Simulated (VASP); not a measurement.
# GdAsRuO (P4/nmm) in VASP: single point with PBE

Aim: the single point of GdAsRuO with PBE.

Everything below comes from runs of VASP 6.6.1. Logs are shortened: lines on timing, memory, paths and dates and some standing lists are left out, and cuts for length are marked.

**1. The cell of the first run**

It takes space group P4/nmm (No. 129, tetragonal). Conventional cell: a = 4.062 Å, b = 4.062 Å, c = 8.213 Å, α = 90.00°, β = 90.00°, γ = 90.00°. Gd (site symmetry 4mm) has 4 O at 2.31 Å within 3.0 Å. As (site symmetry 4mm) has 4 Ru at 2.43 Å and 4 Gd at 3.32 Å and 4 O at 3.43 Å within 3.5 Å. Within 3.2 Å of Ru (site symmetry -4m2) lie 4 As at 2.43 Å and 4 Ru at 2.87 Å. Within 3.0 Å of O (site symmetry -4m2) lie 4 Gd at 2.31 Å and 4 O at 2.87 Å.

**2. Single point, PBE, collinear spin, antiferromagnetic start**

Contents of INCAR:

```
PREC     = Accurate       # precision mode
ENCUT    = 520            # plane-wave cutoff, eV
EDIFF    = 1E-6           # SCF threshold, eV
ISMEAR   = 0              # smearing method
SIGMA    = 0.05           # smearing width, eV
LREAL    = F              # projectors in reciprocal space
LASPH    = T              # aspherical terms in the spheres
NELM     = 150            # most SCF steps
ALGO     = Normal         # electronic algorithm
ISIF     = 2              # what is computed and relaxed
LWAVE    = F              # write WAVECAR
LCHARG   = F              # write CHGCAR
ISPIN    = 2              # spin polarisation
MAGMOM   = 7 -7 0 0 0 0 0 0 # initial moments
LORBIT   = 11             # projections on sites
LMAXMIX  = 6              # l up to which the mixer works
GGA      = PE             # functional
NBANDS   = 57             # bands
KPAR     = 4
```

Contents of KPOINTS:

```
regular mesh
0
Gamma
  8 8 4
```

Contents of POSCAR:

```
GdAsRuO
1.0
    4.0618915770      0.0000000000      0.0000000000
    0.0000000000      4.0618915770      0.0000000000
    0.0000000000      0.0000000000      8.2127580676
Gd As Ru O
2 2 2 2
Direct
    0.5000000000      0.0000000000      0.1328404459
    0.0000000000      0.5000000000      0.8671595541
    0.5000000000      0.0000000000      0.6634420088
    0.0000000000      0.5000000000      0.3365579912
    0.0000000000      0.0000000000      0.5000000000
    0.5000000000      0.5000000000      0.5000000000
    0.0000000000      0.0000000000      0.0000000000
    0.5000000000      0.5000000000      0.0000000000
```

Potentials or basis: VASP PAW PBE potentials, release 64 (Gd, As, Ru_pv, O).

Launch:

```sh
$ cat potpaw_PBE.64/Gd/POTCAR potpaw_PBE.64/As/POTCAR potpaw_PBE.64/Ru_pv/POTCAR potpaw_PBE.64/O/POTCAR > POTCAR
$ mpirun -np 4 vasp_std > vasp.out
```

OUTCAR:

```text
PREC = Accurate
   ENCUT = 520
   EDIFF = 1E-6
   ISMEAR = 0
   LREAL = F
   LASPH = T
   NELM = 150
   ISIF = 2
   ISPIN = 2
   LORBIT = 11
   GGA = PE

 ion  position               nearest neighbor table
   1  0.500  0.000  0.133-   7 2.31   8 2.31   8 2.31   7 2.31
   2  0.000  0.500  0.867-   7 2.31   8 2.31   7 2.31   8 2.31
   3  0.500  0.000  0.663-   5 2.43   6 2.43   6 2.43   5 2.43
   4  0.000  0.500  0.337-   5 2.43   6 2.43   5 2.43   6 2.43
   5  0.000  0.000  0.500-   3 2.43   4 2.43   4 2.43   3 2.43   6 2.87   6 2.87   6 2.87   6 2.87

   6  0.500  0.500  0.500-   3 2.43   4 2.43   3 2.43   4 2.43   5 2.87   5 2.87   5 2.87   5 2.87

   7  0.000  0.000  0.000-   1 2.31   2 2.31   2 2.31   1 2.31
   8  0.500  0.500  0.000-   1 2.31   2 2.31   1 2.31   2 2.31

  LATTYP: Found a simple tetragonal cell.
 ALAT       =     4.0618915770
 C/A-ratio  =     2.0219047978

  Lattice vectors:

 A1 = (   4.0618915770,   0.0000000000,   0.0000000000)
 A2 = (   0.0000000000,   4.0618915770,   0.0000000000)
 A3 = (   0.0000000000,   0.0000000000,   8.2127580676)

Analysis of symmetry for initial positions (statically):
=====================================================================
 Subroutine PRICEL returns:
 Original cell was already a primitive cell.

 Routine SETGRP: Setting up the symmetry group for a
 simple tetragonal supercell.

 Subroutine GETGRP returns: Found 16 space group operations
 (whereof  8 operations were pure point group operations)
 out of a pool of 16 trial point group operations.

The static configuration has the point symmetry D_2d.
 The point group associated with its full space group is D_4h.

Analysis of symmetry for dynamics (positions and initial velocities):
=====================================================================
 Subroutine PRICEL returns:
 Original cell was already a primitive cell.

 Routine SETGRP: Setting up the symmetry group for a
 simple tetragonal supercell.

 Subroutine GETGRP returns: Found 16 space group operations
 (whereof  8 operations were pure point group operations)
 out of a pool of 16 trial point group operations.

The dynamic configuration has the point symmetry D_2d.
 The point group associated with its full space group is D_4h.

Analysis of structural, dynamic, and magnetic symmetry:
=====================================================================
 Subroutine PRICEL returns:
 Original cell was already a primitive cell.

 Routine SETGRP: Setting up the symmetry group for a
 simple tetragonal supercell.

 Subroutine GETGRP returns: Found 16 space group operations
 (whereof  8 operations were pure point group operations)
 out of a pool of 16 trial point group operations.

The overall configuration has the point symmetry D_2d.
 The point group associated with its full space group is D_4h.

 Subroutine INISYM returns: Found 16 space group operations
 (whereof  8 operations are pure point group operations),
 and found     1 'primitive' translations

----------------------------------------------------------------------------------------

                                     Primitive cell

  volume of cell :     135.5020

  direct lattice vectors                    reciprocal lattice vectors
     4.061891577  0.000000000  0.000000000     0.246190717  0.000000000  0.000000000
     0.000000000  4.061891577  0.000000000     0.000000000  0.246190717  0.000000000
     0.000000000  0.000000000  8.212758068     0.000000000  0.000000000  0.121761775

  length of vectors
     4.061891577  4.061891577  8.212758068     0.246190717  0.246190717  0.121761775

  position of ions in fractional coordinates (direct lattice)
     0.500000000  0.000000000  0.132840446
     0.000000000  0.500000000  0.867159554
     0.500000000  0.000000000  0.663442009
     0.000000000  0.500000000  0.336557991
     0.000000000  0.000000000  0.500000000
     0.500000000  0.500000000  0.500000000
     0.000000000  0.000000000  0.000000000
     0.500000000  0.500000000  0.000000000

  ion indices of the primitive-cell ions
   primitive index   ion index
                 1           1
                 2           2
                 3           3
                 4           4
                 5           5
                 6           6
                 7           7
                 8           8

----------------------------------------------------------------------------------------

 KPOINTS: regular mesh

Automatic generation of k-mesh.
 Grid dimensions read from file:
 generate k-points for:    8    8    4

 Generating k-lattice:

  Cartesian coordinates                     Fractional coordinates (reciprocal lattice)
     0.030773840  0.000000000  0.000000000     0.125000000  0.000000000  0.000000000
     0.000000000  0.030773840  0.000000000     0.000000000  0.125000000  0.000000000
     0.000000000  0.000000000  0.030440444     0.000000000  0.000000000  0.250000000

  Length of vectors
     0.030773840  0.030773840  0.030440444

  Shift w.r.t. Gamma in fractional coordinates (k-lattice)
     0.000000000  0.000000000  0.000000000

 Subroutine IBZKPT returns following result:
 ===========================================

 Found     45 irreducible k-points:

 Following reciprocal coordinates:
            Coordinates               Weight
  0.000000  0.000000  0.000000      1.000000
  0.125000  0.000000  0.000000      4.000000
  0.250000  0.000000  0.000000      4.000000
  0.375000  0.000000  0.000000      4.000000
  0.500000  0.000000  0.000000      2.000000
  0.125000  0.125000  0.000000      4.000000
[... 16 lines left out ...]
  0.375000  0.125000  0.250000     16.000000
  0.500000  0.125000  0.250000      8.000000
 [... further k-points ...]
   k-points           NKPTS =     45   k-points in BZ     NKDIM =     45   number of bands    NBANDS=     57
   number of dos      NEDOS =    301   number of ions     NIONS =      8
   total plane-waves  NPLWV =  57600
   dimension x,y,z NGX =    30 NGY =   30 NGZ =   64
   dimension x,y,z NGXF=    60 NGYF=   60 NGZF=  128
   ions per type =               2   2   2   2
   NGX,Y,Z   is equivalent  to a cutoff of  12.28, 12.28, 12.96 a.u.
   NGXF,Y,Z  is equivalent  to a cutoff of  24.56, 24.56, 25.91 a.u.
 SYSTEM =  unknown system
   PREC   = accura    normal or accurate (medium, high low for compatibility)
   ISTART =      0    job   : 0-new  1-cont  2-samecut
   ICHARG =      2    charge: 1-file 2-atom 10-const
   ISPIN  =      2    spin polarized calculation?
   LNONCOLLINEAR =      F non collinear calculations
   LSORBIT =      F    spin-orbit coupling
   LASPH  =      T    aspherical Exc in radial PAW
   ENCUT  =  520.0 eV  38.22 Ry    6.18 a.u.   7.55  7.55 15.27*2*pi/ulx,y,z
   NELM   =    150;   NELMIN=  2; NELMDL= -5     # of ELM steps
   EDIFF  = 0.1E-05   stopping-criterion for ELM
   LREAL  =      F    real-space projection
   EDIFFG = 0.1E-04   stopping-criterion for IOM
   NSW    =      0    number of steps for IOM
   IBRION =     -1    ionic relax: 0-MD 1-quasi-New 2-CG
   NFREE  =      0    steps in history (QN), initial steepest desc. (CG)
   ISIF   =      2    stress and relaxation
   ISYM   =      2    0-nonsym 1-usesym 2-fastsym
   POTIM  = 0.5000    time-step for ionic-motion
   TEBEG  =    0.0;   TEEND  =   0.0 temperature during run
   PSTRESS=    0.0 pullay stress
   NELECT =      86.0000    total number of electrons
   NUPDOWN=      -1.0000    fix difference up-down
   EMIN   =  10.00;   EMAX   =-10.00  energy-range for DOS
   EFERMI =   0.00;   METHOD = LEGACY
   ISMEAR =     0;   SIGMA  =   0.05  broadening in eV -4-tet -1-fermi 0-gaus
   EFERMI_NEDOS =   21; number of points for ismear=-14 and -15
   IALGO  =     38    algorithm
   IMIX   =      4    mixing-type and parameters
     AMIX     =   0.40;   BMIX     =  1.00
     AMIX_MAG =   1.60;   BMIX_MAG =  1.00
  volume/ion in A,a.u.               =      16.94       114.30
  Fermi-wavevector in a.u.,A,eV,Ry     =   1.406887  2.658630 26.930418  1.979330
  Thomas-Fermi vector in A             =   2.529202
   LORBIT       =     11    0 simple, 1 ext, 2 COOP (PROOUT), +10 PAW based schemes
   GGA     = PE    functional components
   LHFCALC =     F    Hartree Fock is set to
   AEXX    =    0.0000 exact exchange contribution
   IVDW    =     0    specifies the selected vdW correction
   LEPSILON=     F    determine dielectric tensor
   LRPA    =     F    only Hartree local field effects (RPA)
 spin polarized calculation
 Gauss-broadening in eV      SIGMA  =   0.05
  energy-cutoff  :      520.00
  volume of cell :      135.50
 maximum number of plane-waves:      3695
   NGX = 15   NGY = 15   NGZ = 31

 number of electron      86.0000010 magnetization      -0.0000000

 number of electron      86.0000010 magnetization       0.0000000

 Free energy of the ion-electron system (eV)
  ---------------------------------------------------
  ext. energy  EPLUGINS =         0.00000000
  ---------------------------------------------------
  free energy    TOTEN  =       -76.01798517 eV

  energy without entropy =      -76.01634102  energy(sigma->0) =      -76.01716310

 E-fermi :   6.1635     XC(G=0): -11.3605

 val. band max:        6.0985816870   @ k =   0.5000   0.3750   0.0000
 cond. band min:       6.1861341218   @ k =   0.1250   0.0000   0.5000
 fundamental gap:      0.0875524347
 Fermi energy:         6.1634887527

 spin component 1

 k-point     1 :       0.0000    0.0000    0.0000
  band No.  band energies     occupation
      1     -38.6899      1.00000
      2     -36.2624      1.00000
      3     -36.2624      1.00000
      4     -35.9928      1.00000
      5     -35.9928      1.00000
      6     -35.9810      1.00000
[... 47 lines left out ...]
     54       9.0636      0.00000
[... 1333 lines left out ...]
     54       8.5293      0.00000
     55       9.5920      0.00000

 [... further k-points ...]

 spin component 2

 k-point     1 :       0.0000    0.0000    0.0000
  band No.  band energies     occupation
      1     -38.6899      1.00000
      2     -36.2624      1.00000
      3     -36.2624      1.00000
      4     -35.9928      1.00000
      5     -35.9928      1.00000
      6     -35.9810      1.00000
[... 47 lines left out ...]
     54       9.0636      0.00000
[... 1333 lines left out ...]
     54       8.5293      0.00000
     55       9.5920      0.00000

 [... further k-points ...]

 [bands above 55 left out]

------------------------ aborting loop because EDIFF is reached ----------------------------------------

  FORCE on cell =-STRESS in cart. coord.  units (eV):
  Direction    XX          YY          ZZ          XY          YZ          ZX
  --------------------------------------------------------------------------------------
  -------------------------------------------------------------------------------------
  Total        0.1499716      0.1499716      0.0407438      0.0000000     -0.0000000      0.0000000
  in kB        1.7732656      1.7732656      0.4817557      0.0000000     -0.0000000      0.0000000
  external PRESSURE =       1.3427623 kB  Pullay stress =       0.0000000 kB

 VOLUME and BASIS-vectors are now :
 -----------------------------------------------------------------------------
  energy-cutoff  :      520.00
  volume of cell :      135.50
      direct lattice vectors                 reciprocal lattice vectors
     4.061891577  0.000000000  0.000000000     0.246190717  0.000000000  0.000000000
     0.000000000  4.061891577  0.000000000     0.000000000  0.246190717  0.000000000
     0.000000000  0.000000000  8.212758068     0.000000000  0.000000000  0.121761775

 POSITION                                       TOTAL-FORCE (eV/Angst)
 -----------------------------------------------------------------------------------
      2.03095      0.00000      1.09099        -0.000000     -0.000000      0.002464
      0.00000      2.03095      7.12177         0.000000      0.000000     -0.002464
      2.03095      0.00000      5.44869         0.000000      0.000000      0.024740
      0.00000      2.03095      2.76407        -0.000000      0.000000     -0.024740
      0.00000      0.00000      4.10638        -0.000000      0.000000      0.000000
      2.03095      2.03095      4.10638        -0.000000      0.000000      0.000000
      0.00000      0.00000      0.00000        -0.000000      0.000000      0.000000
      2.03095      2.03095      0.00000         0.000000      0.000000      0.000000
 -----------------------------------------------------------------------------------
    total drift:                                0.000000     -0.000000      0.000000

  FREE ENERGIE OF THE ION-ELECTRON SYSTEM (eV)
  ---------------------------------------------------
  free  energy   TOTEN  =       -76.0179851708 eV

  energy  without entropy=      -76.0163410201  energy(sigma->0) =      -76.01716310

 total charge

# of ion       s       p       d       f       tot
--------------------------------------------------
    1        2.024   5.638   0.458   7.045  15.166
    2        2.024   5.638   0.458   7.045  15.166
    3        1.214   1.552   0.093   0.000   2.859
    4        1.214   1.552   0.093   0.000   2.859
    5        0.323   6.237   6.183   0.000  12.743
    6        0.323   6.237   6.183   0.000  12.743
    7        1.562   3.473   0.000   0.000   5.035
    8        1.562   3.473   0.000   0.000   5.035
--------------------------------------------------
tot         10.247  33.799  13.469  14.091  71.605

 magnetization (x)

# of ion       s       p       d       f       tot
--------------------------------------------------
    1       -0.007  -0.085   0.046   6.800   6.754
    2        0.007   0.085  -0.046  -6.800  -6.754
    3        0.000   0.008  -0.000   0.000   0.008
    4       -0.000  -0.008   0.000   0.000  -0.008
    5        0.000   0.000   0.000   0.000   0.000
    6        0.000   0.000   0.000   0.000   0.000
    7        0.000   0.000   0.000   0.000   0.000
    8        0.000   0.000   0.000   0.000   0.000
--------------------------------------------------
tot          0.000   0.000   0.000  -0.000  -0.000
```

It took 22 min on 4 MPI ranks of AMD EPYC 7R13 (Zen 3), shared host; peak memory 0.67 GiB.

What came out:

```yaml
Free_energy: -76.0180 eV
Pressure: 0.1 GPa
Largest_force: 0.025 eV/Å
Band_gap_on_the_k_mesh: zero (filled and empty bands overlap)
Net_moment: 0.00 μB per cell
Site_moments: Gd +6.75, -6.75; As +0.01, -0.01; Ru +0.00; O +0.00 μB
Valence_electrons_inside_the_program's_atomic_spheres: Gd 15.17; As 2.86; Ru 12.74; O 5.04
```

Forces in eV/Å, atoms in the order of the input:
```
Gd   0.000  0.000  0.002
Gd   0.000  0.000 -0.002
As   0.000  0.000  0.025
As   0.000  0.000 -0.025
Ru   0.000  0.000  0.000
Ru   0.000  0.000  0.000
O    0.000  0.000  0.000
O    0.000  0.000  0.000
```

Levels at points of the mesh, in eV from the Fermi level:
Spin up:
```tsv
k point	band 41	band 42	band 43	band 44	band 45	band 46
(0.00, 0.00, 0.00)	0.22	0.28	0.28	0.91	0.94	0.97
(0.50, 0.00, 0.00)	-1.57	-0.91	-0.89	0.85	0.86	0.93
(0.50, 0.50, 0.00)	-1.93	-0.80	-0.80	-0.37	-0.35	1.00
(0.00, 0.00, 0.50)	0.22	0.32	0.32	0.73	0.94	0.94
(0.50, 0.00, 0.50)	-1.55	-1.06	-1.03	0.89	0.93	0.96
(0.50, 0.50, 0.50)	-1.81	-0.86	-0.86	-0.37	-0.35	0.99
```
Spin down:
```csv
k point,band 39,band 40,band 41,band 42,band 43,band 44,band 45,band 46,band 47,band 48
"(0.00, 0.00, 0.00)",-1.12,-0.35,0.22,0.28,0.28,0.91,0.94,0.97,1.05,1.05
"(0.50, 0.00, 0.00)",-1.89,-1.57,-1.57,-0.91,-0.89,0.85,0.86,0.93,0.97,1.05
"(0.50, 0.50, 0.00)",-2.34,-1.99,-1.93,-0.80,-0.80,-0.37,-0.35,1.00,1.00,1.01
"(0.00, 0.00, 0.50)",-0.94,-0.24,0.22,0.32,0.32,0.73,0.94,0.94,1.06,1.06
"(0.50, 0.00, 0.50)",-1.90,-1.56,-1.55,-1.06,-1.03,0.89,0.93,0.96,1.00,1.02
"(0.50, 0.50, 0.50)",-2.39,-1.92,-1.81,-0.86,-0.86,-0.37,-0.35,0.99,1.00,1.00
```

Caveat: spin-orbit coupling is left out, which moves the levels of the heavy elements; semilocal functionals describe open f shells poorly, which spoils levels, moments and volumes. The state reached can hang on the start; a lower one may exist.

The gap in the log of VASP goes by the Fermi energy; the results here count the filled bands.